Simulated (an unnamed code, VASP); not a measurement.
## HfPt2: VASP beside the unnamed code

File INCAR:

```
ALGO     = Normal         # electronic algorithm
EDIFF    = 1E-6           # SCF threshold, eV
EDIFFG   = -0.04          # ionic threshold
ENCUT    = 600            # plane-wave cutoff, eV
GGA      = PE             # functional
IBRION   = 2              # ionic algorithm
ISIF     = 3              # what is computed and relaxed
ISMEAR   = 0              # smearing method
LASPH    = T              # aspherical terms in the spheres
LCHARG   = F              # write CHGCAR
LREAL    = F              # projectors in reciprocal space
LWAVE    = F              # write WAVECAR
NELM     = 60             # most SCF steps
NSW      = 90             # ionic steps
PREC     = Accurate       # precision mode
SIGMA    = 0.1            # smearing width, eV
```

KPOINTS

```
k-points
0
Gamma
  6 6 6
```

POSCAR

```
HfPt2
1.0
    0.0000000000      2.9030030811      2.9030030811
    2.9030030811      0.0000000000      2.9030030811
    2.9030030811      2.9030030811      0.0000000000
Hf Pt
1 2
Direct
    0.0000000000      0.0000000000      0.0000000000
    0.2500000000      0.2500000000      0.2500000000
    0.7500000000      0.7500000000      0.7500000000
```

Input for the unnamed code:

```yaml
crystal:
  lattice:
    - [0.0, 2.9030030811, 2.9030030811]
    - [2.9030030811, 0.0, 2.9030030811]
    - [2.9030030811, 2.9030030811, 0.0]
  atoms:
    - { symbol: Hf, position: [0.0, 0.0, 0.0] }
    - { symbol: Pt, position: [0.25, 0.25, 0.25] }
    - { symbol: Pt, position: [0.75, 0.75, 0.75] }
basis:
  ecutwfc: 420
kpoints:
  mp_grid: { grid: [6, 6, 6] }
hamiltonian:
  xc: pbe
scf:
  occupations: { method: gaussian, width: 0.1 }
  lower_state_search: "off"
output:
  forces: true
  stress: true
  eigenvalues: true
relax:
  adjacent_minimum: "off"
  f_tol: 0.04
  max_steps: 70
  cell: { stress_tol: 0.4 }
```

Alike in both runs: task relaxation of cell and atoms; functional PBE; k mesh 6 × 6 × 6; occupations gaussian, width 0.1 eV; no spin polarisation.

|  | VASP | unnamed code |
| --- | --- | --- |
| version | VASP 6.6.1 | unnamed code |
| potentials or method | VASP PAW PBE potentials, release 64 (Hf_pv, Pt), cutoff 600 eV | scalar-relativistic, plane waves, PAW |
| valence electrons in the cell | 30 | 62 |

```tsv
	VASP	unnamed code	unnamed code less VASP
gap on the k mesh at the Fermi level, each at its own relaxed structure (eV)	none	none	-
relaxed volume (Å³/atom)	20.37	20.48	+0.109
relaxed cell length with the largest relative difference (Å)	4.422	4.429	+0.0079
```

A gap of «none» marks a metal or a gap that the smearing closes. VASP's potentials hold 30 valence electrons a cell and the unnamed code's 62, so a difference there can come from the potentials and not from the codes.

Neither program's run includes spin-orbit coupling. Noted on VASP's run: the volume moved by over 15 %.

How long it took:

- unnamed code: 6.5 s of wall time on 1 thread of an Intel Xeon 6975P-C (Granite Rapids), started by `dft run input.yaml --threads 1 --pin off --max-ram 2560MiB --backend cpu --events-out ev --progress --plain --runs-dir out`.

Each time is that of a single run on a shared host, so it is rough. The unnamed code's time covers its whole relaxation, of 6 steps. The unnamed code was a development build. These times show the scale of the cost.
